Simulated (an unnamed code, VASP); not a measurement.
**Si5O in VASP and in the unnamed code**

The input INCAR:

```
SYSTEM = Si5O
PREC = Accurate ; ENCUT = 600
EDIFF = 1E-7 ; ISMEAR = 0
SIGMA = 0.1 ; LREAL = .FALSE.
LASPH = .TRUE. ; NELM = 60
ALGO = Normal ; ISIF = 3
LWAVE = .FALSE. ; LCHARG = .FALSE.
GGA = PE ; IBRION = 2
NSW = 90 ; EDIFFG = -0.04
```

Contents of KPOINTS:

```
Automatic mesh
0
G
  6 6 6
  0 0 0
```

Contents of POSCAR:

```
Si5O
1.0
   -2.4694467100      2.4694467100      2.6190988500
    2.4694467100     -2.4694467100      2.6190988500
    2.4694467100      2.4694467100     -2.6190988500
Si O
5 1
Direct
    0.5000000000      0.5000000000      0.5000000000
    0.0000000000      0.0000000000      0.5000000000
    0.5000000000      0.0000000000      0.0000000000
    0.0000000000      0.5000000000      0.0000000000
    0.0000000000      0.0000000000      0.0000000000
    0.5000000000      0.5000000000      0.0000000000
```

Input for the unnamed code:

```yaml
crystal:
  lattice:
    - [-2.46944671, 2.46944671, 2.61909885]
    - [2.46944671, -2.46944671, 2.61909885]
    - [2.46944671, 2.46944671, -2.61909885]
  atoms:
    - { symbol: Si, position: [0.5, 0.5, 0.5] }
    - { symbol: Si, position: [0.0, 0.0, 0.5] }
    - { symbol: Si, position: [0.5, 0.0, 0.0] }
    - { symbol: Si, position: [0.0, 0.5, 0.0] }
    - { symbol: Si, position: [0.0, 0.0, 0.0] }
    - { symbol: O, position: [0.5, 0.5, 0.0] }
basis:
  ecutwfc: 420
kpoints:
  mp_grid: { grid: [6, 6, 6] }
hamiltonian:
  xc: pbe
scf:
  occupations: { method: gaussian, width: 0.1 }
  lower_state_search: "off"
output:
  forces: true
  stress: true
  eigenvalues: true
relax:
  adjacent_minimum: "off"
  f_tol: 0.04
  max_steps: 70
  cell: { stress_tol: 0.4 }
```

Alike in both runs: task relaxation of cell and atoms; functional PBE; k mesh 6 × 6 × 6; occupations gaussian, width 0.1 eV; no spin polarisation.

|  | VASP | unnamed code |
| --- | --- | --- |
| version | VASP 6.6.1 | unnamed code |
| potentials or method | VASP PAW PBE potentials, release 64 (Si, O), cutoff 600 eV | scalar-relativistic, plane waves, PAW |
| valence electrons in the cell | 26 | 26 |

The unnamed code gave:

| Property | Result |
| --- | --- |
| gap on the k mesh at the Fermi level, each at its own relaxed structure (eV) | none |
| relaxed volume (Å³/atom) | 14.98 |
| relaxed length of the cell vector where the two differ most in proportion (Å) | 4.907 |

**Question.** What did VASP give for the same quantities?

**Answer.** gap on the k mesh at the Fermi level, each at its own relaxed structure (eV): none; relaxed volume (Å³/atom): 14.89; relaxed length of the cell vector where the two differ most in proportion (Å): 4.896.

A gap of «none» marks a metal or a gap that the smearing closes.

Noted on VASP's run: the volume moved by over 15 %.

Run times:

- unnamed code: 52 s of wall time on 1 thread of an Intel Xeon at 2.5 GHz (Skylake/Cascade Lake), started by `dft run input.yaml --threads 1 --pin off --max-ram 2560MiB --backend cpu --events-out ev --progress --plain --runs-dir out`.

Each run was timed once on a host shared with other jobs, which can slow it. The unnamed code's time covers its whole relaxation, of 9 steps. The unnamed code was a development build.
